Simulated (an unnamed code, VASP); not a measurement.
Al3GaAs4: VASP beside the unnamed code

```
Al Ga As
1.0
     5.67094    0.00000    0.00000
     0.00000    5.67094    0.00000
     0.00000    0.00000    5.67094
Al Ga As
3 1 4
Direct
  0.50000 0.50000 0.00000
  0.50000 0.00000 0.50000
  0.00000 0.50000 0.50000
  0.00000 0.00000 0.00000
  0.74984 0.74984 0.25016
  0.74984 0.25016 0.74984
  0.25016 0.74984 0.74984
  0.25016 0.25016 0.25016
```

Alike in both runs: functional PBEsol; k mesh 6 × 6 × 6; occupations gaussian, width 0.02 eV; no spin polarisation.

The unnamed code relaxed the structure, and its values are those at the end. VASP's run is a single point on that final structure, the one shown.

```csv
,VASP,unnamed code
version,VASP 6.6.1,unnamed code
potentials or method,"VASP PAW PBE potentials, release 64 (Al, Ga_d, As)","scalar-relativistic, plane waves, PAW"
plane-wave cutoff (eV),520,420
valence electrons in the cell,42,82
```

|  | VASP | unnamed code | unnamed code less VASP |
| --- | --- | --- | --- |
| gap on the k mesh at the Fermi level (eV) | 1.06 | 1.06 | +0.003 |
| least direct gap on the mesh (eV) | 1.23 | 1.23 | -0.002 |
| pressure (GPa) | 0.3 | 0.0 | -0.25 |

VASP's potentials were made for PBE, not for PBEsol. VASP's potentials hold 42 valence electrons a cell and the unnamed code's 82, so a difference there can come from the potentials and not from the codes.

Time and hardware:

- unnamed code: 12 s of wall time on 4 threads of an Intel Xeon Platinum 8488C (Sapphire Rapids), started by `dft run input.yaml --threads 4 --pin off --max-ram 12288MiB --backend cpu --events-out ev --progress --plain --runs-dir out`.

Each run was timed once on a host shared with other jobs, which can slow it. The unnamed code's time covers its whole relaxation, of 3 steps. The unnamed code was a development build.
